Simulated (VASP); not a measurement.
# Si5Mo2: relaxation of cell and atoms with PBE

Crystal: Si5Mo2.

```xyz
7
Lattice="-3.1202 3.1202 2.7047 3.1202 -3.1202 2.7047 3.1202 3.1202 -2.7047" Properties=species:S:1:pos:R:3 pbc="T T T"
Si   -1.2440    1.2440    2.7047
Si    1.2440   -1.2440    2.7047
Si    1.2440    1.2440    2.7047
Si    1.8762    1.8762    0.0000
Si    0.0000    0.0000    0.0000
Mo    3.1202    0.0000    1.3524
Mo    0.0000    3.1202    1.3524
```

The cell was generated, and may not be a known phase.

* Program: VASP 6.6.1
* Task: relaxation of cell and atoms
* Functional: PBE
* Potentials or basis: VASP PAW PBE potentials, release 64 (Si, Mo_sv)
* Cutoff: 500 eV
* k mesh: 8 × 8 × 8
* Occupations: gaussian, width 0.1 eV
* Spin: no spin polarisation
* Dipole correction: no
* Further INCAR settings: ALGO = Normal; EDIFF = 1e-07; IBRION = 2; EDIFFG = -0.01; NSW = 100; ISIF = 3

```
Energy gained by relaxing : 1.5 meV/atom
Ionic steps               : 7
Pressure after relaxing   : 0.0 GPa
Band gap on the k mesh    : zero (bands 24 and 25 overlap by 1.35 eV)
```

Forces in eV/Å, atoms in the order of the input:
```
Si  -0.002  0.002  0.000
Si   0.002 -0.002  0.000
Si   0.002  0.002  0.000
Si  -0.002 -0.002  0.000
Si   0.000  0.000  0.000
Mo   0.000  0.000  0.000
Mo   0.000  0.000  0.000
```

Step by step:
```csv
step,energy change (eV),largest force (eV/Å),pressure (GPa),volume (Å³)
1,0.0000,0.0317,0.04,105.33
2,-0.0099,0.0239,-0.07,105.38
3,-0.0102,0.0219,-0.08,105.39
4,-0.0102,0.0217,-0.09,105.39
5,-0.0103,0.0108,0.11,105.25
6,-0.0103,0.0130,0.07,105.28
7,-0.0104,0.0027,0.02,105.32
```

Final structure:
```cif
data_structure
_symmetry_space_group_name_H-M 'P 1'
_symmetry_Int_Tables_number 1
_cell_length_a 5.1807
_cell_length_b 5.1807
_cell_length_c 5.1807
_cell_angle_alpha 105.472
_cell_angle_beta 105.472
_cell_angle_gamma 117.805
_cell_volume 105.32
loop_
_atom_site_label
_atom_site_type_symbol
_atom_site_fract_x
_atom_site_fract_y
_atom_site_fract_z
_atom_site_occupancy
Si1 Si 0.69981 0.30019 0.00000 1
Si2 Si 0.30019 0.69981 0.00000 1
Si3 Si 0.69981 0.69981 0.39961 1
Si4 Si 0.30019 0.30019 0.60039 1
Si5 Si 0.00000 0.00000 0.00000 1
Mo1 Mo 0.25000 0.75000 0.50000 1
Mo2 Mo 0.75000 0.25000 0.50000 1
```

Levels at points of the mesh, in eV from the Fermi level:
| k point | band 20 | band 21 | band 22 | band 23 | band 24 | band 25 | band 26 | band 27 | band 28 |
| --- | --- | --- | --- | --- | --- | --- | --- | --- | --- |
| (0.00, 0.00, 0.00) | -3.78 | -2.58 | -1.09 | -0.82 | -0.81 | 0.70 | 0.70 | 1.19 | 1.19 |
| (0.50, 0.00, 0.00) | -2.55 | -1.22 | -0.84 | -0.74 | -0.36 | 0.25 | 0.36 | 1.15 | 1.47 |
| (0.50, 0.50, 0.00) | -2.57 | -2.13 | -1.47 | -1.16 | -0.90 | 0.77 | 0.89 | 1.15 | 1.58 |
| (0.50, 0.50, 0.50) | -2.75 | -0.51 | -0.25 | 0.53 | 0.53 | 0.55 | 0.62 | 0.62 | 1.64 |

Run time: 19 min on 1 thread of Oxide Virtual Turin-like Processor, on a shared host, peak memory 0.3 GiB.
